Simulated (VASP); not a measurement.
# ZnCdSeS (P1) in VASP: single point with PBEsol

Aim: the single point of ZnCdSeS with PBEsol.

All numbers are computed with VASP 6.6.1; they aren't measurements. Logs are shortened: lines on timing, memory, paths and dates and some standing lists are left out, and cuts for length are marked.

### Step 1. The cell of the first run

The typed cell holds 4 atoms: a = 3.983 Å, b = 3.983 Å, c = 5.801 Å, α = 90.00°, β = 90.00°, γ = 90.00°.

### Step 2. Single point, PBEsol

The input, INCAR:

```
SYSTEM = ZnCdSeS
PREC = Accurate ; ENCUT = 400
EDIFF = 1E-6 ; ISMEAR = -1
SIGMA = 0.05 ; LREAL = .False.
LASPH = .True. ; NELM = 120
ALGO = Normal ; ISIF = 2
LWAVE = .False. ; LCHARG = .False.
GGA = PS ; NBANDS = 26
GGA_COMPAT = .False.
```

The input, KPOINTS:

```
Automatic mesh
0
Gamma
  4 4 2
  0 0 0
```

The input, POSCAR:

```
ZnCdSeS
1.0
    2.8166860000      2.8166860000      0.0000000000
   -2.8166860000      2.8166860000      0.0000000000
    0.0000000000      0.0000000000      5.8006020000
Cd S Se Zn
1 1 1 1
Direct
    0.9976620000      0.0218040000      0.9671280000
    0.5031980000      0.9938600000      0.2542100000
    0.9574910000      0.5124080000      0.7555170000
    0.5350400000      0.5297290000      0.5047830000
```

Potentials or basis: VASP PAW PBE potentials, release 64 (Cd, S, Se, Zn).

On the command line:

```bash
cat potpaw_PBE.64/Cd/POTCAR potpaw_PBE.64/S/POTCAR potpaw_PBE.64/Se/POTCAR potpaw_PBE.64/Zn/POTCAR > POTCAR
mpirun -np 1 vasp_std > vasp.out
```

OUTCAR:

```text
SYSTEM = ZnCdSeS
   PREC = Accurate
   ENCUT = 400
   EDIFF = 1E-6
   ISMEAR = -1
   LREAL = .False.
   LASPH = .True.
   NELM = 120
   ISIF = 2
   GGA = PS

 ion  position               nearest neighbor table
   1  0.998  0.022  0.967-   3 2.31   3 2.38   2 2.58   2 2.62
   2  0.503  0.994  0.254-   4 2.36   1 2.58   4 2.59   1 2.62
   3  0.957  0.512  0.756-   4 2.23   1 2.31   1 2.38   4 2.72
   4  0.535  0.530  0.505-   3 2.23   2 2.36   2 2.59   3 2.72

  LATTYP: Found a simple tetragonal cell.
 ALAT       =     3.9833955421
 C/A-ratio  =     1.4561953335

  Lattice vectors:

 A1 = (   2.8166860000,   2.8166860000,   0.0000000000)
 A2 = (  -2.8166860000,   2.8166860000,   0.0000000000)
 A3 = (   0.0000000000,   0.0000000000,   5.8006020000)

Analysis of symmetry for initial positions (statically):
=====================================================================
 Subroutine PRICEL returns:
 Original cell was already a primitive cell.

 Routine SETGRP: Setting up the symmetry group for a
 simple tetragonal supercell.

 Subroutine GETGRP returns: Found  1 space group operations
 (whereof  1 operations were pure point group operations)
 out of a pool of 16 trial point group operations.

The static configuration has the point symmetry C_1 .

Analysis of symmetry for dynamics (positions and initial velocities):
=====================================================================
 Subroutine PRICEL returns:
 Original cell was already a primitive cell.

 Routine SETGRP: Setting up the symmetry group for a
 simple tetragonal supercell.

 Subroutine GETGRP returns: Found  1 space group operations
 (whereof  1 operations were pure point group operations)
 out of a pool of 16 trial point group operations.

The dynamic configuration has the point symmetry C_1 .

 Subroutine INISYM returns: Found  1 space group operations
 (whereof  1 operations are pure point group operations),
 and found     1 'primitive' translations

----------------------------------------------------------------------------------------

                                     Primitive cell

  volume of cell :      92.0407

  direct lattice vectors                    reciprocal lattice vectors
     2.816686000  2.816686000  0.000000000     0.177513574  0.177513574  0.000000000
    -2.816686000  2.816686000  0.000000000    -0.177513574  0.177513574  0.000000000
     0.000000000  0.000000000  5.800602000     0.000000000  0.000000000  0.172395900

  length of vectors
     3.983395542  3.983395542  5.800602000     0.251042105  0.251042105  0.172395900

  position of ions in fractional coordinates (direct lattice)
     0.997662000  0.021804000  0.967128000
     0.503198000  0.993860000  0.254210000
     0.957491000  0.512408000  0.755517000
     0.535040000  0.529729000  0.504783000

  ion indices of the primitive-cell ions
   primitive index   ion index
                 1           1
                 2           2
                 3           3
                 4           4

----------------------------------------------------------------------------------------

 KPOINTS: Automatic mesh

Automatic generation of k-mesh.
 Grid dimensions read from file:
 generate k-points for:    4    4    2

 Generating k-lattice:

  Cartesian coordinates                     Fractional coordinates (reciprocal lattice)
     0.044378394  0.044378394  0.000000000     0.250000000  0.000000000  0.000000000
    -0.044378394  0.044378394  0.000000000     0.000000000  0.250000000  0.000000000
     0.000000000  0.000000000  0.086197950     0.000000000  0.000000000  0.500000000

  Length of vectors
     0.062760526  0.062760526  0.086197950

  Shift w.r.t. Gamma in fractional coordinates (k-lattice)
     0.000000000  0.000000000  0.000000000

 Subroutine IBZKPT returns following result:
 ===========================================

 Found     20 irreducible k-points:

 Following reciprocal coordinates:
            Coordinates               Weight
  0.000000  0.000000  0.000000      1.000000
  0.250000  0.000000  0.000000      2.000000
  0.000000  0.250000  0.000000      2.000000
  0.500000  0.000000  0.000000      1.000000
  0.000000  0.500000  0.000000      1.000000
  0.250000  0.250000  0.000000      2.000000
[... 12 lines left out ...]
 -0.250000  0.500000  0.500000      2.000000
  0.500000  0.500000  0.500000      1.000000
   k-points           NKPTS =     20   k-points in BZ     NKDIM =     20   number of bands    NBANDS=     26
   number of dos      NEDOS =    301   number of ions     NIONS =      4
   total plane-waves  NPLWV =  31360
   dimension x,y,z NGX =    28 NGY =   28 NGZ =   40
   dimension x,y,z NGXF=    56 NGYF=   56 NGZF=   80
   ions per type =               1   1   1   1
   NGX,Y,Z   is equivalent  to a cutoff of  11.69, 11.69, 11.46 a.u.
   NGXF,Y,Z  is equivalent  to a cutoff of  23.37, 23.37, 22.93 a.u.
 SYSTEM =  ZnCdSeS
   PREC   = accura    normal or accurate (medium, high low for compatibility)
   ISTART =      0    job   : 0-new  1-cont  2-samecut
   ICHARG =      2    charge: 1-file 2-atom 10-const
   ISPIN  =      1    spin polarized calculation?
   LNONCOLLINEAR =      F non collinear calculations
   LSORBIT =      F    spin-orbit coupling
   LASPH  =      T    aspherical Exc in radial PAW
   ENCUT  =  400.0 eV  29.40 Ry    5.42 a.u.   6.50  6.50  9.46*2*pi/ulx,y,z
   NELM   =    120;   NELMIN=  2; NELMDL= -5     # of ELM steps
   EDIFF  = 0.1E-05   stopping-criterion for ELM
   LREAL  =      F    real-space projection
   EDIFFG = 0.1E-04   stopping-criterion for IOM
   NSW    =      0    number of steps for IOM
   IBRION =     -1    ionic relax: 0-MD 1-quasi-New 2-CG
   NFREE  =      0    steps in history (QN), initial steepest desc. (CG)
   ISIF   =      2    stress and relaxation
   ISYM   =      2    0-nonsym 1-usesym 2-fastsym
   POTIM  = 0.5000    time-step for ionic-motion
   TEBEG  =    0.0;   TEEND  =   0.0 temperature during run
   PSTRESS=    0.0 pullay stress
   NELECT =      36.0000    total number of electrons
   NUPDOWN=      -1.0000    fix difference up-down
   EMIN   =  10.00;   EMAX   =-10.00  energy-range for DOS
   EFERMI =   0.00;   METHOD = LEGACY
   ISMEAR =    -1;   SIGMA  =   0.05  broadening in eV -4-tet -1-fermi 0-gaus
   EFERMI_NEDOS =   21; number of points for ismear=-14 and -15
   IALGO  =     38    algorithm
   IMIX   =      4    mixing-type and parameters
     AMIX     =   0.40;   BMIX     =  1.00
     AMIX_MAG =   1.60;   BMIX_MAG =  1.00
  volume/ion in A,a.u.               =      23.01       155.28
  Fermi-wavevector in a.u.,A,eV,Ry     =   1.197243  2.262461 19.502470  1.433391
  Thomas-Fermi vector in A             =   2.333163
   LORBIT       =      0    0 simple, 1 ext, 2 COOP (PROOUT), +10 PAW based schemes
   GGA     = PS    functional components
   LHFCALC =     F    Hartree Fock is set to
   AEXX    =    0.0000 exact exchange contribution
   IVDW    =     0    specifies the selected vdW correction
   LEPSILON=     F    determine dielectric tensor
   LRPA    =     F    only Hartree local field effects (RPA)
 non-spin polarized calculation
  energy-cutoff  :      400.00
  volume of cell :       92.04
 maximum number of plane-waves:      1699
 NGX is ok and might be reduce to    28
   NGX = 13   NGY = 13   NGZ = 19

 number of electron      36.0000006 magnetization

 Free energy of the ion-electron system (eV)
  ---------------------------------------------------
  ext. energy  EPLUGINS =         0.00000000
  ---------------------------------------------------
  free energy    TOTEN  =       -12.51139005 eV

  energy without entropy =      -12.51138868  energy(sigma->0) =      -12.51138937

 E-fermi :   2.3019     XC(G=0):  -9.5890

 val. band max:        1.7324449036   @ k =   0.0000   0.0000   0.0000
 cond. band min:       2.8491687621   @ k =   0.0000   0.0000   0.0000
 fundamental gap:      1.1167238585
 Fermi energy:         2.3019224888

 k-point     1 :       0.0000    0.0000    0.0000
  band No.  band energies     occupation
      1     -11.9967      2.00000
      2     -10.1842      2.00000
      3      -6.8869      2.00000
      4      -6.5625      2.00000
      5      -6.3254      2.00000
      6      -6.1829      2.00000
[... 18 lines left out ...]
     25      11.3102      0.00000
     26      12.2281      0.00000

 k-point     2 :       0.2500    0.0000    0.0000
  band No.  band energies     occupation
      1     -11.8450      2.00000
      2     -10.1418      2.00000
      3      -6.8753      2.00000
      4      -6.6226      2.00000
      5      -6.2408      2.00000
      6      -6.1815      2.00000
[... 18 lines left out ...]
     25      10.3293      0.00000
     26      11.0979      0.00000

 k-point     3 :       0.0000    0.2500    0.0000
  band No.  band energies     occupation
      1     -11.8304      2.00000
      2     -10.1114      2.00000
      3      -6.7922      2.00000
      4      -6.3717      2.00000
      5      -6.3041      2.00000
      6      -6.2156      2.00000
[... 18 lines left out ...]
     25      10.2884      0.00000
     26      10.8029      0.00000

 k-point     4 :       0.5000    0.0000    0.0000
  band No.  band energies     occupation
      1     -11.6785      2.00000
      2     -10.1033      2.00000
      3      -6.8639      2.00000
      4      -6.6260      2.00000
      5      -6.2330      2.00000
      6      -6.1899      2.00000
[... 18 lines left out ...]
     25       8.8389      0.00000
     26      10.2864      0.00000

 k-point     5 :       0.0000    0.5000    0.0000
  band No.  band energies     occupation
      1     -11.6542      2.00000
      2     -10.0346      2.00000
      3      -6.5510      2.00000
      4      -6.3395      2.00000
      5      -6.2616      2.00000
      6      -6.1826      2.00000
[... 18 lines left out ...]
     25       8.9175      0.00000
     26       9.5367      0.00000

 k-point     6 :       0.2500    0.2500    0.0000
  band No.  band energies     occupation
      1     -11.6965      2.00000
      2     -10.0465      2.00000
      3      -6.7725      2.00000
      4      -6.4420      2.00000
      5      -6.3136      2.00000
      6      -6.1485      2.00000
[... 311 lines left out ...]
 k-point    17 :      -0.2500    0.2500    0.5000
  band No.  band energies     occupation
      1     -11.6685      2.00000
      2     -10.0713      2.00000
      3      -6.7779      2.00000
      4      -6.4102      2.00000
      5      -6.2988      2.00000
      6      -6.1537      2.00000
[... 18 lines left out ...]
     25       9.1336      0.00000
     26       9.5936      0.00000

 k-point    18 :       0.5000    0.2500    0.5000
  band No.  band energies     occupation
      1     -11.5434      2.00000
      2      -9.9895      2.00000
      3      -6.7645      2.00000
      4      -6.3944      2.00000
      5      -6.3434      2.00000
      6      -6.0202      2.00000
[... 18 lines left out ...]
     25      10.0698      0.00000
     26      10.1934      0.00000

 k-point    19 :      -0.2500    0.5000    0.5000
  band No.  band energies     occupation
      1     -11.5377      2.00000
      2      -9.9393      2.00000
      3      -6.5184      2.00000
      4      -6.4005      2.00000
      5      -6.2199      2.00000
      6      -6.1036      2.00000
[... 18 lines left out ...]
     25       9.8128      0.00000
     26      10.6383      0.00000

 k-point    20 :       0.5000    0.5000    0.5000
  band No.  band energies     occupation
      1     -11.4187      2.00000
      2      -9.8659      2.00000
      3      -6.5075      2.00000
      4      -6.4739      2.00000
      5      -6.1590      2.00000
      6      -6.0080      2.00000
[... 18 lines left out ...]
     25       9.2524      0.00000
     26       9.5652      0.00000

------------------------ aborting loop because EDIFF is reached ----------------------------------------

  FORCE on cell =-STRESS in cart. coord.  units (eV):
  Direction    XX          YY          ZZ          XY          YZ          ZX
  --------------------------------------------------------------------------------------
  -------------------------------------------------------------------------------------
  Total        4.1649184      3.7054559      2.4575112     -2.9397870      0.6282231      2.1459441
  in kB       72.4998554     64.5018694     42.7785597    -51.1736648     10.9356481     37.3550264
  external PRESSURE =      59.9267615 kB  Pullay stress =       0.0000000 kB

 VOLUME and BASIS-vectors are now :
 -----------------------------------------------------------------------------
  energy-cutoff  :      400.00
  volume of cell :       92.04
      direct lattice vectors                 reciprocal lattice vectors
     2.816686000  2.816686000  0.000000000     0.177513574  0.177513574  0.000000000
    -2.816686000  2.816686000  0.000000000    -0.177513574  0.177513574  0.000000000
     0.000000000  0.000000000  5.800602000     0.000000000  0.000000000  0.172395900

 POSITION                                       TOTAL-FORCE (eV/Angst)
 -----------------------------------------------------------------------------------
      2.74869      2.87152      5.60992         0.790246     -0.236327      3.123497
     -1.38204      4.21674      1.47457        -0.439660      0.122484      0.728153
      1.25366      4.14024      4.38245         0.600223      1.431979     -2.091592
      0.01496      2.99912      2.92805        -0.950809     -1.318136     -1.760058
 -----------------------------------------------------------------------------------
    total drift:                               -0.000797      0.001088     -0.000297

  FREE ENERGIE OF THE ION-ELECTRON SYSTEM (eV)
  ---------------------------------------------------
  free  energy   TOTEN  =       -12.5113900513 eV

  energy  without entropy=      -12.5113886834  energy(sigma->0) =      -12.51138937
```

Wall time 23 s (1 thread of Intel Xeon 8481C, shared host); peak memory 0.2 GiB.

Results:

```yaml
Free_energy: -12.5114 eV
Pressure: 6.0 GPa
Largest_force: 3.231 eV/Å
Band_gap_on_the_k_mesh: 1.12 eV
```

Forces on the atoms (eV/Å):
```
Cd   0.790 -0.236  3.123
S   -0.440  0.122  0.728
Se   0.600  1.432 -2.092
Zn  -0.951 -1.318 -1.760
```

Levels at points of the mesh, in eV from the valence-band top:
```
           k point  band 16  band 17  band 18  band 19  band 20  band 21
(0.00, 0.00, 0.00)    -0.25    -0.04     0.00     1.12     3.02     3.87
(0.50, 0.00, 0.00)    -2.13    -1.11    -0.72     3.92     4.40     5.69
(0.00, 0.50, 0.00)    -2.49    -0.89    -0.62     3.71     4.71     5.76
(0.50, 0.50, 0.00)    -2.31    -2.08    -2.00     2.29     3.36     3.45
(0.00, 0.00, 0.50)    -1.32    -1.11    -0.83     3.20     3.83     4.06
(0.50, 0.00, 0.50)    -0.99    -0.69    -0.63     2.20     3.00     5.89
(0.00, 0.50, 0.50)    -1.10    -0.74    -0.53     2.50     2.93     5.80
(0.50, 0.50, 0.50)    -2.76    -2.65    -2.31     4.36     4.77     5.50
```

Caveat: the k points lie up to 0.54 Å⁻¹ apart; the PAW data sets were made with another functional, which shifts forces and pressure a little.
